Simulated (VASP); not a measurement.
# Mn (Fm-3m) in VASP: further runs, part 2 of 3

VASP 6.6.1. The steps go on from the part before.

## 4. Electric field gradients, PBE, collinear spin, ferromagnetic start

This run uses another cell than the first one, of 10.75 Å³/atom.

Contents of INCAR:

```
  PREC = Accurate
  ENCUT = 520
  EDIFF = 1E-8
  ISMEAR = -1
  SIGMA = 0.08
  LREAL = F
  LASPH = T
  NELM = 150
  ALGO = Normal
  ISIF = 2
  LWAVE = F
  LCHARG = F
  ISPIN = 2
  MAGMOM = 4
  LORBIT = 11
  LMAXMIX = 4
  GGA = PE
  LEFG = T
  NBANDS = 16
```

Contents of KPOINTS:

```
regular mesh
0
Gamma
  16 16 16
```

Contents of POSCAR:

```
Mn
1.0
    0.0000000000      1.7518081847      1.7518081847
    1.7518081847      0.0000000000      1.7518081847
    1.7518081847      1.7518081847      0.0000000000
Mn
1
Direct
    0.0000000000      0.0000000000      0.0000000000
```

Potentials or basis: VASP PAW PBE potentials, release 64 (Mn_pv).

Run with:

```bash
cat potpaw_PBE.64/Mn_pv/POTCAR > POTCAR
mpirun -np 1 vasp_std > vasp.out
```

OUTCAR:

```text
PREC = Accurate
   ENCUT = 520
   EDIFF = 1E-8
   ISMEAR = -1
   LREAL = F
   LASPH = T
   NELM = 150
   ISIF = 2
   ISPIN = 2
   LORBIT = 11
   GGA = PE

 ion  position               nearest neighbor table
   1  0.000  0.000  0.000-

  LATTYP: Found a face centered cubic cell.
 ALAT       =     3.5036163694

  Lattice vectors:

 A1 = (   0.0000000000,   1.7518081847,   1.7518081847)
 A2 = (   1.7518081847,   0.0000000000,   1.7518081847)
 A3 = (   1.7518081847,   1.7518081847,   0.0000000000)

Analysis of symmetry for initial positions (statically):
=====================================================================
 Subroutine PRICEL returns:
 Original cell was already a primitive cell.

 Routine SETGRP: Setting up the symmetry group for a
 face centered cubic supercell.

 Subroutine GETGRP returns: Found 48 space group operations
 (whereof 48 operations were pure point group operations)
 out of a pool of 48 trial point group operations.

The static configuration has the point symmetry O_h .

[... 1117 lines left out ...]
     1.751808185  1.751808185  0.000000000     0.285419377  0.285419377 -0.285419377

 POSITION                                       TOTAL-FORCE (eV/Angst)
 -----------------------------------------------------------------------------------
      0.00000      0.00000      0.00000         0.000000      0.000000      0.000000
 -----------------------------------------------------------------------------------
    total drift:                                0.000000     -0.000000      0.000000

  FREE ENERGIE OF THE ION-ELECTRON SYSTEM (eV)
  ---------------------------------------------------
  free  energy   TOTEN  =        -8.9309864396 eV

  energy  without entropy=       -8.8994209901  energy(sigma->0) =       -8.91520371

 Electric field gradients (V/A^2)
---------------------------------------------------------------------
 ion       V_xx      V_yy      V_zz      V_xy      V_xz      V_yz
---------------------------------------------------------------------
   1      -0.000     0.000    -0.000    -0.002    -0.002    -0.002
---------------------------------------------------------------------

 Electric field gradients after diagonalization (V/A^2)
 (convention: |V_zz| > |V_xx| > |V_yy|)
----------------------------------------------------------------------
 ion       V_xx      V_yy      V_zz     asymmetry (V_yy - V_xx)/ V_zz
----------------------------------------------------------------------
   1       0.002     0.002    -0.004       0.000
----------------------------------------------------------------------

           NMR quadrupolar parameters

 Cq : quadrupolar parameter    Cq=e*Q*V_zz/h
 eta: asymmetry parameters     (V_yy - V_xx)/ V_zz
 Q  : nuclear electric quadrupole moment in mb (millibarn)
----------------------------------------------------------------------
 ion       Cq(MHz)       eta       Q (mb)
----------------------------------------------------------------------
   1      -0.000       0.000       1.000
----------------------------------------------------------------------

 total charge

# of ion       s       p       d       tot
------------------------------------------
    1        0.427   6.406   5.148  11.980

 magnetization (x)

# of ion       s       p       d       tot
------------------------------------------
    1       -0.000  -0.000  -0.000  -0.000
```

OSZICAR:

```text
N       E                     dE             d eps       ncg     rms          rms(c)
DAV:   1     0.820708293805E+02    0.82071E+02   -0.69256E+03  9488   0.107E+03
DAV:   2    -0.712871469638E+01   -0.89200E+02   -0.84412E+02 10280   0.269E+02
DAV:   3    -0.889493581170E+01   -0.17662E+01   -0.17626E+01 10880   0.404E+01
[... 12 lines left out ...]
DAV:  16    -0.893098625017E+01   -0.20118E-05   -0.10164E-05 11880   0.186E-02    0.205E-03
DAV:  17    -0.893098649377E+01   -0.24360E-06   -0.37179E-07  9696   0.436E-03    0.496E-04
DAV:  18    -0.893098645357E+01    0.40204E-07   -0.25612E-08  8456   0.127E-03    0.364E-04
DAV:  19    -0.893098644134E+01    0.12233E-07   -0.54268E-08  7336   0.136E-03    0.110E-04
DAV:  20    -0.893098643956E+01    0.17762E-08   -0.36563E-09  4792   0.442E-04
   1 F= -.89309864E+01 E0= -.89152037E+01  d E =-.315654E-01  mag=    -0.0000
```

stdout:

```text
POSCAR found type information on POSCAR Mn
 POSCAR found :  1 types and       1 ions
 scaLAPACK will be used
 LDA part: xc-table for (Slater+PW92), standard interpolation
 POSCAR, INCAR and KPOINTS ok, starting setup
 FFT: planning ... GRIDC
 FFT: planning ... GRID_SOFT
 FFT: planning ... GRID
 WAVECAR not read
 entering main loop
ion   1
```

Run time: 70 s. Hardware: 1 thread of Intel Xeon Platinum 8259CL at 2.50GHz (Skylake/Cascade Lake), shared host; peak memory 0.15 GiB.

What came out:

```yaml
Free_energy: -8.9310 eV
Pressure: -0.1 GPa
Net_moment: 0.00 μB per cell
Largest_electric_field_gradient_by_atom: zero within the noise of the run
Valence_electrons_inside_the_program's_atomic_spheres: Mn 11.98
```

Levels at points of the mesh, in eV from the Fermi level:
Spin up:
```tsv
k point	band 5	band 6	band 7	band 8	band 9	band 10
(0.00, 0.00, 0.00)	-1.14	-1.14	-1.14	0.54	0.54	21.39
(0.50, 0.00, 0.00)	-1.26	-1.26	0.49	1.71	1.71	9.03
(0.50, 0.50, 0.00)	-3.91	1.67	2.02	2.02	3.53	12.27
```
Spin down:
| k point | band 5 | band 6 | band 7 | band 8 | band 9 | band 10 |
| --- | --- | --- | --- | --- | --- | --- |
| (0.00, 0.00, 0.00) | -1.14 | -1.14 | -1.14 | 0.54 | 0.54 | 21.39 |
| (0.50, 0.00, 0.00) | -1.26 | -1.26 | 0.49 | 1.71 | 1.71 | 9.03 |
| (0.50, 0.50, 0.00) | -3.91 | 1.67 | 2.02 | 2.02 | 3.53 | 12.27 |

## 5. Electric field gradients, PBE, collinear spin, ferromagnetic start (11.02 Å³/atom)

This run uses another cell than the first one, of 11.02 Å³/atom.

Contents of INCAR:

```
PREC = Accurate
ENCUT = 520
EDIFF = 1E-8
ISMEAR = -1
SIGMA = 0.08
LREAL = F
LASPH = T
NELM = 150
ALGO = Normal
ISIF = 2
LWAVE = F
LCHARG = F
ISPIN = 2
MAGMOM = 4
LORBIT = 11
LMAXMIX = 4
GGA = PE
LEFG = T
NBANDS = 16
```

KPOINTS is that of step 4.

Contents of POSCAR:

```
Mn
1.0
    0.0000000000      1.7662865948      1.7662865948
    1.7662865948      0.0000000000      1.7662865948
    1.7662865948      1.7662865948      0.0000000000
Mn
1
Direct
    0.0000000000      0.0000000000      0.0000000000
```

Potentials or basis: VASP PAW PBE potentials, release 64 (Mn_pv).

Run with:

```bash
cat potpaw_PBE.64/Mn_pv/POTCAR > POTCAR
mpirun -np 1 vasp_std > vasp.out
```

OUTCAR:

```text
PREC = Accurate
   ENCUT = 520
   EDIFF = 1E-8
   ISMEAR = -1
   LREAL = F
   LASPH = T
   NELM = 150
   ISIF = 2
   ISPIN = 2
   LORBIT = 11
   GGA = PE

 ion  position               nearest neighbor table
   1  0.000  0.000  0.000-

  LATTYP: Found a face centered cubic cell.
 ALAT       =     3.5325731896

  Lattice vectors:

 A1 = (   0.0000000000,   1.7662865948,   1.7662865948)
 A2 = (   1.7662865948,   0.0000000000,   1.7662865948)
 A3 = (   1.7662865948,   1.7662865948,   0.0000000000)

Analysis of symmetry for initial positions (statically):
=====================================================================
 Subroutine PRICEL returns:
 Original cell was already a primitive cell.

 Routine SETGRP: Setting up the symmetry group for a
 face centered cubic supercell.

 Subroutine GETGRP returns: Found 48 space group operations
 (whereof 48 operations were pure point group operations)
 out of a pool of 48 trial point group operations.

The static configuration has the point symmetry O_h .

Analysis of symmetry for dynamics (positions and initial velocities):
=====================================================================
 Subroutine PRICEL returns:
 Original cell was already a primitive cell.

 Routine SETGRP: Setting up the symmetry group for a
 face centered cubic supercell.

 Subroutine GETGRP returns: Found 48 space group operations
 (whereof 48 operations were pure point group operations)
 out of a pool of 48 trial point group operations.

The dynamic configuration has the point symmetry O_h .

Analysis of structural, dynamic, and magnetic symmetry:
=====================================================================
 Subroutine PRICEL returns:
 Original cell was already a primitive cell.
[... 1078 lines left out ...]
     16      42.1806      0.00000

 [... further k-points ...]

------------------------ aborting loop because EDIFF is reached ----------------------------------------

  FORCE on cell =-STRESS in cart. coord.  units (eV):
  Direction    XX          YY          ZZ          XY          YZ          ZX
  --------------------------------------------------------------------------------------
  -------------------------------------------------------------------------------------
  Total       -0.4565077     -0.4565077     -0.4565077      0.0000000     -0.0000000      0.0000000
  in kB      -66.3659285    -66.3659285    -66.3659285      0.0000000     -0.0000000      0.0000000
  external PRESSURE =     -66.3659285 kB  Pullay stress =       0.0000000 kB

 VOLUME and BASIS-vectors are now :
 -----------------------------------------------------------------------------
  energy-cutoff  :      520.00
  volume of cell :       11.02
      direct lattice vectors                 reciprocal lattice vectors
     0.000000000  1.766286595  1.766286595    -0.283079768  0.283079768  0.283079768
     1.766286595  0.000000000  1.766286595     0.283079768 -0.283079768  0.283079768
     1.766286595  1.766286595  0.000000000     0.283079768  0.283079768 -0.283079768

 POSITION                                       TOTAL-FORCE (eV/Angst)
 -----------------------------------------------------------------------------------
      0.00000      0.00000      0.00000        -0.000000     -0.000000      0.000000
 -----------------------------------------------------------------------------------
    total drift:                                0.000000     -0.000000      0.000000

  FREE ENERGIE OF THE ION-ELECTRON SYSTEM (eV)
  ---------------------------------------------------
  free  energy   TOTEN  =        -8.9253029068 eV

  energy  without entropy=       -8.8926998569  energy(sigma->0) =       -8.90900138

 Electric field gradients (V/A^2)
---------------------------------------------------------------------
 ion       V_xx      V_yy      V_zz      V_xy      V_xz      V_yz
---------------------------------------------------------------------
   1       0.000     0.000     0.000    -0.000    -0.000    -0.000
---------------------------------------------------------------------

 Electric field gradients after diagonalization (V/A^2)
 (convention: |V_zz| > |V_xx| > |V_yy|)
----------------------------------------------------------------------
 ion       V_xx      V_yy      V_zz     asymmetry (V_yy - V_xx)/ V_zz
----------------------------------------------------------------------
   1       0.000     0.000    -0.001       0.000
----------------------------------------------------------------------

           NMR quadrupolar parameters

 Cq : quadrupolar parameter    Cq=e*Q*V_zz/h
 eta: asymmetry parameters     (V_yy - V_xx)/ V_zz
 Q  : nuclear electric quadrupole moment in mb (millibarn)
----------------------------------------------------------------------
 ion       Cq(MHz)       eta       Q (mb)
----------------------------------------------------------------------
   1      -0.000       0.000       1.000
----------------------------------------------------------------------

 total charge

# of ion       s       p       d       tot
------------------------------------------
    1        0.417   6.390   5.125  11.931

 magnetization (x)

# of ion       s       p       d       tot
------------------------------------------
    1       -0.000   0.000  -0.000  -0.000
```

Wall time 78 s (1 thread of Intel Xeon Platinum 8259CL at 2.50GHz (Skylake/Cascade Lake), shared host); peak memory 0.15 GiB.

What came out:

```yaml
Free_energy: -8.9253 eV
Pressure: -6.6 GPa
Net_moment: 0.00 μB per cell
Largest_electric_field_gradient_by_atom: zero within the noise of the run
Valence_electrons_inside_the_program's_atomic_spheres: Mn 11.93
```

Levels at points of the mesh, in eV from the Fermi level:
Spin up:
| k point | band 4 | band 5 | band 6 | band 7 | band 8 | band 9 | band 10 | band 11 |
| --- | --- | --- | --- | --- | --- | --- | --- | --- |
| (0.00, 0.00, 0.00) | -8.19 | -1.10 | -1.10 | -1.10 | 0.52 | 0.52 | 21.23 | 26.87 |
| (0.50, 0.00, 0.00) | -4.41 | -1.21 | -1.21 | 0.47 | 1.65 | 1.65 | 8.76 | 20.06 |
| (0.50, 0.50, 0.00) | -4.56 | -3.78 | 1.61 | 1.94 | 1.94 | 3.44 | 11.97 | 15.63 |
Spin down:
```csv
k point,band 5,band 6,band 7,band 8,band 9,band 10
"(0.00, 0.00, 0.00)",-1.10,-1.10,-1.10,0.52,0.52,21.23
"(0.50, 0.00, 0.00)",-1.21,-1.21,0.47,1.65,1.65,8.76
"(0.50, 0.50, 0.00)",-3.78,1.61,1.94,1.94,3.44,11.97
```

Caveat: the cell stands under tension.

(Continued in part 3 of 3.)
